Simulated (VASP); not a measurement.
Input of a VASP 6.6.1 run:

The input INCAR:

```
  PREC = Accurate
  ENCUT = 520
  EDIFF = 1E-6
  ISMEAR = -1
  SIGMA = 0.03
  LREAL = F
  LASPH = T
  NELM = 150
  ALGO = Normal
  ISIF = 2
  LWAVE = F
  LCHARG = T
  ISPIN = 2
  MAGMOM = 3 -1.5 0.6 -0.6
  LORBIT = 11
  LMAXMIX = 4
  GGA = PS
  LELF = T
  LVHAR = T
  NBANDS = 31
```

Contents of KPOINTS:

```
regular mesh
0
Gamma
  8 8 8
```

Contents of POSCAR:

```
FeNiPt2
1.0
    3.8579134000      0.0000000000      0.0000000000
    0.0000000000      3.8579134000      0.0000000000
    0.0000000000      0.0000000000      3.6396271400
Fe Ni Pt
1 1 2
Direct
    0.0000000000      0.0000000000      0.0000000000
    0.5000000000      0.5000000000      0.0000000000
    0.5000000000      0.0000000000      0.5000000000
    0.0000000000      0.5000000000      0.5000000000
```

Potentials or basis: VASP PAW PBE potentials, release 64 (Fe, Ni, Pt).

Launch:

```bash
$ cat potpaw_PBE.64/Fe/POTCAR potpaw_PBE.64/Ni/POTCAR potpaw_PBE.64/Pt/POTCAR > POTCAR
$ mpirun -np 1 vasp_std > vasp.out
```

Problem. Estimate the pressure.

Solution. -6.1 GPa.

Problem. What does it give for the net moment?

Solution. 4.77 μB per cell.

Problem. Predict the site moments.

Solution. Fe +3.17; Ni +0.80; Pt +0.38 μB.

Stress tensor (GPa, compression positive):
```
-6.70  0.00  0.00
 0.00 -6.70  0.00
 0.00  0.00 -4.90
```

Caveat: the cell stands under tension; the PAW data sets were made with another functional, which shifts forces and pressure a little.

The PBEsol single point behind this (4 atoms in its input) took 9.9 min of wall time on one MPI rank of Intel Xeon 8481C. The host was shared with other jobs, which can slow a run.
